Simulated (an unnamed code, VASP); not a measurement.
**Two plane-wave programs on Li4BrF3**

```
Li Br F
1.0
     3.61602    0.00000    0.00000
     0.00000    7.25044    0.00000
     0.00000    0.00000    5.07134
Li Br F
4 1 3
Direct
  0.00000 0.23831 0.00823
  0.50000 0.00000 0.50446
  0.00000 0.76168 0.00823
  0.50000 0.50000 0.47792
  0.00000 0.50000 0.75290
  0.50000 0.24318 0.25009
  0.00000 0.00000 0.74809
  0.50000 0.75682 0.25009
```

Change from the starting cell: species swapped into the Cd4TeSe3 type (Pmm2, No. 25).

Alike in both runs: task relaxation of cell and atoms; functional PBE; k mesh 3 × 2 × 3; occupations gaussian, width 0.15 eV; no spin polarisation.

|  | VASP | unnamed code |
| --- | --- | --- |
| version | VASP 6.6.1 | unnamed code |
| potentials or method | VASP PAW PBE potentials, release 64 (Li_sv, Br, F), cutoff 600 eV | scalar-relativistic, plane waves, PAW |
| valence electrons in the cell | 40 | 40 |

VASP gave:

| Item | Value |
| --- | --- |
| gap on the k mesh at the Fermi level, each at its own relaxed structure (eV) | 4.81 |
| relaxed volume (Å³/atom) | 12.79 |
| relaxed length of the cell vector where the two differ most in proportion (Å) | 7.161 |

Task: What did the unnamed code give for the same quantities?

Result: gap on the k mesh at the Fermi level, each at its own relaxed structure (eV): 4.77; relaxed volume (Å³/atom): 13.08; relaxed length of the cell vector where the two differ most in proportion (Å): 7.266.

The k mesh is coarse, so the values compare programs but aren't converged. Noted on VASP's run: the cutoff is under 1.25 times that of the potentials, so the pressure is a little rough; the volume moved by over 15 %.

Run times:

|  | VASP | unnamed code |
| --- | --- | --- |
| wall time | not given | 15 s |
| run on | 1 core | 1 thread |
| processor | Intel Xeon 6975P-C (Granite Rapids) | Intel Xeon 6975P-C (Granite Rapids) |
| launch command | `mpirun -np 1 vasp_std > vasp.out` | `dft run input.yaml --threads 1 --pin off --max-ram 2560MiB --backend cpu --events-out ev --progress --plain --runs-dir out` |

Each time is that of a single run on a host shared with other jobs, which can slow it. The unnamed code's time covers its whole relaxation, of 9 steps. The unnamed code was a development build.
